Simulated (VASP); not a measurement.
A run of VASP 6.6.1:

The input INCAR:

```
PREC = Accurate
ENCUT = 500
EDIFF = 1E-6
ISMEAR = 0
SIGMA = 0.1
LREAL = False
LASPH = True
NELM = 120
ALGO = Normal
ISIF = 2
LWAVE = False
LCHARG = True
GGA = PS
LELF = True
LVHAR = True
NBANDS = 17
GGA_COMPAT = False
```

The input KPOINTS:

```
regular mesh
0
Gamma
  27 27 14
```

POSCAR

```
Pd
1.0
    2.7190546194      0.0000000000      0.0000000000
   -1.3595273097      2.3547703747      0.0000000000
    0.0000000000      0.0000000000      4.5657734185
Pd
2
Direct
    0.3333333333      0.6666666667      0.2500000000
    0.6666666667      0.3333333333      0.7500000000
```

Potentials or basis: VASP PAW PBE potentials, release 64 (Pd).

Run with:

```console
$ cat potpaw_PBE.64/Pd/POTCAR > POTCAR
$ mpirun -np 1 vasp_std > vasp.out
```

Hardware: 1 thread of Intel Xeon 8481C (shared host).

Q: How long does it take, and how much memory?

A: Wall time 6.6 min on 1 thread of Intel Xeon 8481C (shared host), peak memory 0.33 GiB. Counts: scf iterations 11, k points 600.
